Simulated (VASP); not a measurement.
# Si (Fd-3m) in VASP: further runs

The runs below take Si through single point, with LDA, HSE06.

Everything below comes from runs of VASP 6.6.1. Logs are shortened: lines on timing, memory, paths and dates and some standing lists are left out, and cuts for length are marked.

**1. The cell of the first run**

Symmetry: Fd-3m, No. 227, cubic system. The conventional cell has a = 5.444 Å, b = 5.444 Å, c = 5.444 Å, α = 90.00°, β = 90.00°, γ = 90.00°. Si (site symmetry -43m) has 4 Si at 2.36 Å within 3.1 Å.

**2. Single point, LDA**

The input, INCAR:

```
SYSTEM = Si
  ALGO = Normal
  EDIFF = 1E-6
  ENCUT = 500
  GGA_COMPAT = .False.
  ISIF = 2
  ISMEAR = 0
  LASPH = .True.
  LCHARG = .True.
  LELF = .True.
  LREAL = .False.
  LVHAR = .True.
  LWAVE = .False.
  NBANDS = 11
  NELM = 120
  PREC = Accurate
  SIGMA = 0.01
```

The input, KPOINTS:

```
k-points
0
Gamma
  6 6 6
  0 0 0
```

The input, POSCAR:

```
Si
1.0
    0.0000000000      2.7221188977      2.7221188977
    2.7221188977      0.0000000000      2.7221188977
    2.7221188977      2.7221188977      0.0000000000
Si
2
Direct
    0.0000000000      0.0000000000      0.0000000000
    0.2500000000      0.2500000000      0.2500000000
```

Potentials or basis: VASP PAW LDA potentials, release 64 (Si).

The run is started by

```sh
cat potpaw_LDA.64/Si/POTCAR > POTCAR
mpirun -np 1 vasp_std > vasp.out
```

OUTCAR:

```text
SYSTEM = Si
   EDIFF = 1E-6
   ENCUT = 500
   ISIF = 2
   ISMEAR = 0
   LASPH = .True.
   LREAL = .False.
   NELM = 120
   PREC = Accurate

 ion  position               nearest neighbor table
   1  0.000  0.000  0.000-   2 2.36   2 2.36   2 2.36   2 2.36
   2  0.250  0.250  0.250-   1 2.36   1 2.36   1 2.36   1 2.36

  LATTYP: Found a face centered cubic cell.
 ALAT       =     5.4442377954

  Lattice vectors:

 A1 = (   0.0000000000,   2.7221188977,   2.7221188977)
 A2 = (   2.7221188977,   0.0000000000,   2.7221188977)
 A3 = (   2.7221188977,   2.7221188977,   0.0000000000)

Analysis of symmetry for initial positions (statically):
=====================================================================
 Subroutine PRICEL returns:
 Original cell was already a primitive cell.

 Routine SETGRP: Setting up the symmetry group for a
 face centered cubic supercell.

 Subroutine GETGRP returns: Found 48 space group operations
 (whereof 24 operations were pure point group operations)
 out of a pool of 48 trial point group operations.

The static configuration has the point symmetry T_d .
 The point group associated with its full space group is O_h .

Analysis of symmetry for dynamics (positions and initial velocities):
=====================================================================
 Subroutine PRICEL returns:
 Original cell was already a primitive cell.

 Routine SETGRP: Setting up the symmetry group for a
 face centered cubic supercell.

 Subroutine GETGRP returns: Found 48 space group operations
 (whereof 24 operations were pure point group operations)
 out of a pool of 48 trial point group operations.

The dynamic configuration has the point symmetry T_d .
 The point group associated with its full space group is O_h .

 Subroutine INISYM returns: Found 48 space group operations
 (whereof 24 operations are pure point group operations),
 and found     1 'primitive' translations

----------------------------------------------------------------------------------------

                                     Primitive cell

  volume of cell :      40.3414

  direct lattice vectors                    reciprocal lattice vectors
     0.000000000  2.722118898  2.722118898    -0.183680441  0.183680441  0.183680441
     2.722118898  0.000000000  2.722118898     0.183680441 -0.183680441  0.183680441
[... 81 lines left out ...]
   NFREE  =      0    steps in history (QN), initial steepest desc. (CG)
   ISIF   =      2    stress and relaxation
   ISYM   =      2    0-nonsym 1-usesym 2-fastsym
   POTIM  = 0.5000    time-step for ionic-motion
   TEBEG  =    0.0;   TEEND  =   0.0 temperature during run
   PSTRESS=    0.0 pullay stress
   NELECT =       8.0000    total number of electrons
   NUPDOWN=      -1.0000    fix difference up-down
   EMIN   =  10.00;   EMAX   =-10.00  energy-range for DOS
   EFERMI =   0.00;   METHOD = LEGACY
   ISMEAR =     0;   SIGMA  =   0.01  broadening in eV -4-tet -1-fermi 0-gaus
   EFERMI_NEDOS =   21; number of points for ismear=-14 and -15
   IALGO  =     38    algorithm
   IMIX   =      4    mixing-type and parameters
     AMIX     =   0.40;   BMIX     =  1.00
     AMIX_MAG =   1.60;   BMIX_MAG =  1.00
  volume/ion in A,a.u.               =      20.17       136.12
  Fermi-wavevector in a.u.,A,eV,Ry     =   0.954672  1.804069 12.400344  0.911400
  Thomas-Fermi vector in A             =   2.083440
   LORBIT       =      0    0 simple, 1 ext, 2 COOP (PROOUT), +10 PAW based schemes
   GGA     = CA    functional components
   LHFCALC =     F    Hartree Fock is set to
   AEXX    =    0.0000 exact exchange contribution
   IVDW    =     0    specifies the selected vdW correction
   LEPSILON=     F    determine dielectric tensor
   LRPA    =     F    only Hartree local field effects (RPA)
 non-spin polarized calculation
 Gauss-broadening in eV      SIGMA  =   0.01
  energy-cutoff  :      500.00
  volume of cell :       40.34
 maximum number of plane-waves:      1034
   NGX = 13   NGY = 13   NGZ = 13

 number of electron       8.0000001 magnetization

 Free energy of the ion-electron system (eV)
  ---------------------------------------------------
  ext. energy  EPLUGINS =         0.00000000
  ---------------------------------------------------
  free energy    TOTEN  =       -11.88803937 eV

  energy without entropy =      -11.88803937  energy(sigma->0) =      -11.88803937

 E-fermi :   5.7951     XC(G=0):  -9.5748

 val. band max:        5.7024755145   @ k =   0.0000   0.0000   0.0000
 cond. band min:       6.3144190196   @ k =   0.5000   0.5000   0.0000
 fundamental gap:      0.6119435052
 Fermi energy:         5.7951259483

 k-point     1 :       0.0000    0.0000    0.0000
  band No.  band energies     occupation
      1      -6.2063      2.00000
      2       5.7025      2.00000
      3       5.7025      2.00000
      4       5.7025      2.00000
      5       8.2193      0.00000
      6       8.2193      0.00000
      7       8.2193      0.00000
      8       8.8260      0.00000
      9      13.3416      0.00000
     10      13.4216      0.00000
     11      13.4216      0.00000
[... 197 lines left out ...]
 k-point    16 :      -0.3333    0.5000    0.1667
  band No.  band energies     occupation
      1      -1.9688      2.00000
      2      -1.9688      2.00000
      3       2.0605      2.00000
      4       2.0605      2.00000
      5       8.3594      0.00000
      6       8.3594      0.00000
      7      12.3495      0.00000
      8      12.3495      0.00000
      9      16.1316      0.00000
     10      16.1316      0.00000
     11      18.4961      0.00000

------------------------ aborting loop because EDIFF is reached ----------------------------------------

  FORCE on cell =-STRESS in cart. coord.  units (eV):
  Direction    XX          YY          ZZ          XY          YZ          ZX
  --------------------------------------------------------------------------------------
  -------------------------------------------------------------------------------------
  Total       -0.5158065     -0.5158065     -0.5158065      0.0000000      0.0000000     -0.0000000
  in kB      -20.4854797    -20.4854797    -20.4854797      0.0000000      0.0000000     -0.0000000
  external PRESSURE =     -20.4854797 kB  Pullay stress =       0.0000000 kB

 VOLUME and BASIS-vectors are now :
 -----------------------------------------------------------------------------
  energy-cutoff  :      500.00
  volume of cell :       40.34
      direct lattice vectors                 reciprocal lattice vectors
     0.000000000  2.722118898  2.722118898    -0.183680441  0.183680441  0.183680441
     2.722118898  0.000000000  2.722118898     0.183680441 -0.183680441  0.183680441
     2.722118898  2.722118898  0.000000000     0.183680441  0.183680441 -0.183680441

 POSITION                                       TOTAL-FORCE (eV/Angst)
 -----------------------------------------------------------------------------------
      0.00000      0.00000      0.00000        -0.000000     -0.000000     -0.000000
      1.36106      1.36106      1.36106         0.000000      0.000000      0.000000
 -----------------------------------------------------------------------------------
    total drift:                                0.000000      0.000000     -0.000000

  FREE ENERGIE OF THE ION-ELECTRON SYSTEM (eV)
  ---------------------------------------------------
  free  energy   TOTEN  =       -11.8880393733 eV

  energy  without entropy=      -11.8880393733  energy(sigma->0) =      -11.88803937
```

stdout:

```text
POSCAR found type information on POSCAR Si
 POSCAR found :  1 types and       2 ions
 scaLAPACK will be used
 LDA part: xc-table for (Slater(with rela. corr.)+CA(PZ))
 , standard interpolation
 POSCAR, INCAR and KPOINTS ok, starting setup
 FFT: planning ... GRIDC
 FFT: planning ... GRID_SOFT
 FFT: planning ... GRID
 WAVECAR not read
 entering main loop
```

Wall time 6 s (1 thread of Intel Xeon 8481C, shared host); peak memory 0.13 GiB.

What came out:

| Item | Value |
| --- | --- |
| Free energy | -11.8880 eV |
| Pressure | -2.0 GPa |
| Band gap on the k mesh | 0.61 eV (least direct gap 2.52 eV) |

A k mesh can miss the band edges.

**3. Single point, HSE06**

POSCAR is that of step 2.

The input, INCAR.step1:

```
ALGO = Normal ; EDIFF = 1E-5
ENCUT = 400 ; GGA = PE
GGA_COMPAT = F ; ISIF = 2
ISMEAR = 0 ; LASPH = T
LCHARG = F ; LREAL = F
LWAVE = T ; NBANDS = 11
NELM = 120 ; PREC = Accurate
SIGMA = 0.01
```

The input, INCAR.step2:

```
ALGO = Normal ; EDIFF = 1E-6
ENCUT = 400 ; GGA = PE
GGA_COMPAT = F ; HFSCREEN = 0.2079
ISIF = 2 ; ISMEAR = 0
ISTART = 1 ; LASPH = T
LCHARG = F ; LHFCALC = T
LREAL = F ; LWAVE = F
NBANDS = 11 ; NELM = 120
PREC = Accurate ; PRECFOCK = Normal
SIGMA = 0.01
```

The input, KPOINTS:

```
k-points
0
Gamma
  4 4 4
```

Potentials or basis: VASP PAW PBE potentials, release 64 (Si).

The run is started by

```sh
cat potpaw_PBE.64/Si/POTCAR > POTCAR
cp INCAR.step1 INCAR
mpirun -np 1 vasp_std > vasp.out
cp INCAR.step2 INCAR
mpirun -np 1 vasp_std > vasp.out
```

Wall time 42 s (1 thread of Intel Xeon 8481C, shared host); peak memory 0.24 GiB.

Results (log left out):

| Property | Result |
| --- | --- |
| Free energy | -12.3836 eV |
| Pressure | 0.0 GPa |
| Band gap on the k mesh | 1.34 eV (least direct gap 3.35 eV) |

Levels at points of the mesh, in eV from the valence-band top:
| k point | band 2 | band 3 | band 4 | band 5 | band 6 | band 7 |
| --- | --- | --- | --- | --- | --- | --- |
| (0.00, 0.00, 0.00) | 0.00 | 0.00 | 0.00 | 3.35 | 3.35 | 3.35 |
| (0.50, 0.00, 0.00) | -7.65 | -1.30 | -1.30 | 2.26 | 4.16 | 4.16 |
| (0.50, 0.50, 0.00) | -8.61 | -3.11 | -3.11 | 1.34 | 1.34 | 11.44 |

Caveat: the k points lie up to 0.50 Å⁻¹ apart; the PAW data sets were made with another functional, which shifts forces and pressure a little. A k mesh can miss the band edges.
